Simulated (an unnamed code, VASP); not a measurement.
# Te5Pd: VASP beside the unnamed code

```
Te Pd
1.0
     3.26577    1.88549    5.74867
    -3.26577    1.88549    5.74867
     0.00000   -3.77099    5.74867
Te Pd
5 1
Cartesian
  0.0000 0.0000 2.6117
  0.6881 1.8855 5.7487
  -1.9769 -0.3468 5.7487
  0.0000 0.0000 14.6343
  1.2888 -1.5387 5.7487
  0.0000 0.0000 8.6230
```

Change from the starting cell: species swapped into the Ti5Si type (R32, No. 155).

Alike in both runs: task relaxation of cell and atoms; functional PBE; k mesh 3 × 3 × 3; occupations gaussian, width 0.1 eV; no spin polarisation.

|  | VASP | unnamed code |
| --- | --- | --- |
| version | VASP 6.6.1 | unnamed code |
| potentials or method | VASP PAW PBE potentials, release 64 (Te, Pd), cutoff 600 eV | scalar-relativistic, plane waves, PAW |
| valence electrons in the cell | 40 | 98 |

|  | VASP | unnamed code | unnamed code less VASP |
| --- | --- | --- | --- |
| gap on the k mesh at the Fermi level, each at its own relaxed structure (eV) | none | none | - |
| relaxed volume (Å³/atom) | 26.58 | 26.49 | -0.087 |
| relaxed length of the cell vector where the two differ most in proportion (Å) | 6.277 | 6.262 | -0.0153 |

A gap of «none» marks a metal or a gap that the smearing closes. VASP's potentials hold 40 valence electrons a cell and the unnamed code's 98, so a difference there can come from the potentials and not from the codes.

The k mesh is coarse, so the values compare programs but aren't converged. Neither program's run includes spin-orbit coupling. Noted on VASP's run: the volume moved by over 15 %.

How long it took:

|  | VASP | unnamed code |
| --- | --- | --- |
| wall time | not given | 72 s |
| run on | 1 core | 1 thread |
| processor | Intel Xeon 6975P-C (Granite Rapids) | Intel Xeon at 2.5 GHz (Skylake/Cascade Lake) |
| launch command | `mpirun -np 1 vasp_std > vasp.out` | `dft run input.yaml --threads 1 --pin off --max-ram 2560MiB --backend cpu --events-out ev --progress --plain --runs-dir out` |

Each time is that of a single run on a host shared with other jobs, which can slow it. The unnamed code's time covers its whole relaxation, of 5 steps. The unnamed code was a development build.
